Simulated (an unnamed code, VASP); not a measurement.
**One calculation of W, two programs**

```xyz
8
Lattice="5.0830 0.0000 0.0000 0.0000 5.0830 0.0000 0.0000 0.0000 5.0830" Properties=species:S:1:pos:R:3 pbc="T T T"
W     2.5415    1.2708    0.0000
W     2.5415    3.8123    0.0000
W     3.8123    0.0000    2.5415
W     1.2708    0.0000    2.5415
W     0.0000    2.5415    3.8123
W     0.0000    2.5415    1.2708
W     2.5415    2.5415    2.5415
W     0.0000    0.0000    0.0000
```

Alike in both runs: task relaxation of cell and atoms; functional PBEsol; dispersion D3(BJ); k mesh 5 × 5 × 5; occupations fermi-dirac, width 0.05 eV; no spin polarisation.

```csv
,VASP,unnamed code
version,VASP 6.6.1,unnamed code
potentials or method,"VASP PAW PBE potentials, release 64 (W_sv)",unnamed-code PAW
plane-wave cutoff (eV),600,420
valence electrons in the cell,112,112
```

|  | VASP | unnamed code | unnamed code less VASP |
| --- | --- | --- | --- |
| gap on the k mesh at the Fermi level, each at its own relaxed structure (eV) | none | none | - |
| relaxed volume (Å³/atom) | 15.59 | 15.55 | -0.044 |
| relaxed length of the cell vector where the two differ most in proportion (Å) | 4.997 | 4.992 | -0.0047 |

VASP's potentials were made for PBE, not for PBEsol. A gap of «none» marks a metal or a gap that the smearing closes.

Neither program's run includes spin-orbit coupling. Noted on the unnamed code's run: the plane-wave basis is chosen anew once the cell has moved, so the energies of steps on either side of that aren't comparable.

Run times:

- unnamed code: 8 s of wall time on 4 threads of an Arm Neoverse V2, started by `dft run input.yaml --threads 4 --pin off --max-ram 11264MiB --backend cpu --events-out ev --progress --plain --runs-dir out`.

Each time is that of a single run on a shared host, so it is rough. The unnamed code's time covers its whole relaxation, of 5 steps. The unnamed code was a development build.
